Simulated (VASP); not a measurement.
Here is a VASP 6.6.1 calculation.

The input INCAR:

```
  PREC = Accurate
  ENCUT = 520
  EDIFF = 1E-7
  ISMEAR = 0
  SIGMA = 0.1
  LREAL = False
  LASPH = True
  NELM = 60
  ALGO = Normal
  ISIF = 2
  LWAVE = False
  LCHARG = False
  LDIPOL = True
  IDIPOL = 3
  DIPOL = 0.5 0.5 0.306
  GGA = PE
  NBANDS = 20
```

The input KPOINTS:

```
Automatic mesh
0
Gamma
  18 18 1
```

The input POSCAR:

```
MoS2
1.0
    3.1986826003      0.0000002719      0.0000000000
   -1.5993415356      2.7701402545      0.0000000000
    0.0000000000      0.0000000000     29.3956542400
Mo S
1 2
Direct
    0.3333333333      0.6666666667      0.3061677051
    0.6666666667      0.3333333333      0.3598381388
    0.0000000000      0.0000000000      0.2524972715
```

Potentials or basis: VASP PAW PBE potentials, release 64 (Mo_sv, S).

Command:

```console
$ cat potpaw_PBE.64/Mo_sv/POTCAR potpaw_PBE.64/S/POTCAR > POTCAR
$ mpirun -np 1 vasp_std > vasp.out
```

Question: What does it give for the band gap on the k mesh?

Answer: Zero (band 13 reaches -1.97 eV, above the bottom of band 14 at -2.71 eV).

Question: Predict the largest force.

Answer: 0.032 eV/Å.

Forces in eV/Å, atoms in the order of the input:
```
Mo   0.000  0.000  0.000
S    0.000  0.000  0.032
S    0.000  0.000 -0.032
```

Timing: the PBE single point behind this (3 atoms in its input) took 6.6 min of wall time on one MPI rank of Intel Xeon Platinum 8259CL (Skylake/Cascade Lake). The host was shared with other jobs, which can slow a run.
